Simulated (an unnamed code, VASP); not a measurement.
**Ca: VASP beside the unnamed code**

```
Ca
1.0
     3.85236    0.00000    0.00000
    -1.92618    3.33624    0.00000
     0.00000    0.00000    6.34196
Ca
2
Cartesian
  0.0000 0.0000 0.0000
  0.0000 2.2242 3.1710
```

Alike in both runs: functional PBEsol; k mesh 12 × 12 × 8; occupations gaussian, width 0.1 eV; no spin polarisation.

The unnamed code relaxed the structure, and its values are those at the end. VASP's run is a single point on that final structure, the one shown.

|  | VASP | unnamed code |
| --- | --- | --- |
| version | VASP 6.6.1 | unnamed code |
| potentials or method | VASP PAW PBE potentials, release 64 (Ca_sv) | scalar-relativistic, plane waves, PAW |
| plane-wave cutoff (eV) | 520 | 420 |
| valence electrons in the cell | 20 | 20 |

```csv
,VASP,unnamed code,unnamed code less VASP
gap on the k mesh at the Fermi level (eV),none,none,-
pressure (GPa),0.0,0.0,-0.01
```

VASP's potentials were made for PBE, not for PBEsol. A gap of «none» marks a metal or a gap that the smearing closes.

Cost of the runs:

- unnamed code: 7.7 s of wall time on 1 thread of an AMD EPYC 9R45 (Zen 5), started by `dft run input.yaml --threads 1 --pin off --max-ram 2560MiB --backend cpu --events-out ev --progress --plain --runs-dir out`.

Each run was timed once on a shared host, so it is rough. The unnamed code's time covers its whole relaxation, of 5 steps. The unnamed code was a development build.
